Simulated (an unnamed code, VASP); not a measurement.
## Two plane-wave programs on AlCo

```xyz
4
Lattice="0.0000 2.8517 0.0000 0.0000 0.0000 2.8519 5.7034 0.0000 0.0000" Properties=species:S:1:pos:R:3 pbc="T T T"
Al    1.4259    1.4259    1.4260
Al    4.2776    1.4259    1.4260
Co    0.0000    0.0000    0.0000
Co    2.8517    0.0000    0.0000
```

Alike in both runs: task single point; functional PBE; k mesh 8 × 8 × 4; occupations gaussian, width 0.2 eV; no spin polarisation.

|  | VASP | unnamed code |
| --- | --- | --- |
| version | VASP 6.6.1 | unnamed code |
| potentials or method | VASP PAW PBE potentials, release 64 (Al, Co) | scalar-relativistic, plane waves, PAW |
| plane-wave cutoff (eV) | 520 | 420 |
| valence electrons in the cell | 24 | 40 |

|  | VASP | unnamed code | unnamed code less VASP |
| --- | --- | --- | --- |
| gap on the k mesh at the Fermi level (eV) | none | none | - |
| pressure (GPa) | 0.2 | 0.2 | +0.02 |

A gap of «none» marks a metal or a gap that the smearing closes. With one functional, cell and mesh, what is left measures potentials, basis and numerics. VASP's potentials hold 24 valence electrons a cell and the unnamed code's 40, so a difference there can come from the potentials and not from the codes.

Run times:

|  | VASP | unnamed code |
| --- | --- | --- |
| wall time | not given | 3.1 s |
| run on | 1 core | 1 thread |
| processor | Intel Xeon Platinum 8375C (Ice Lake) | Arm Neoverse V2 |
| launch command | `mpirun -np 1 vasp_std > vasp.out` | `dft run input.yaml --threads 1 --pin off --max-ram 2560MiB --backend cpu --events-out ev --progress --plain --runs-dir out` |

Each time is that of a single run on a host shared with other jobs, which can slow it. A time includes anything else that the run computed. The unnamed code was a development build. These times show the scale of the cost.
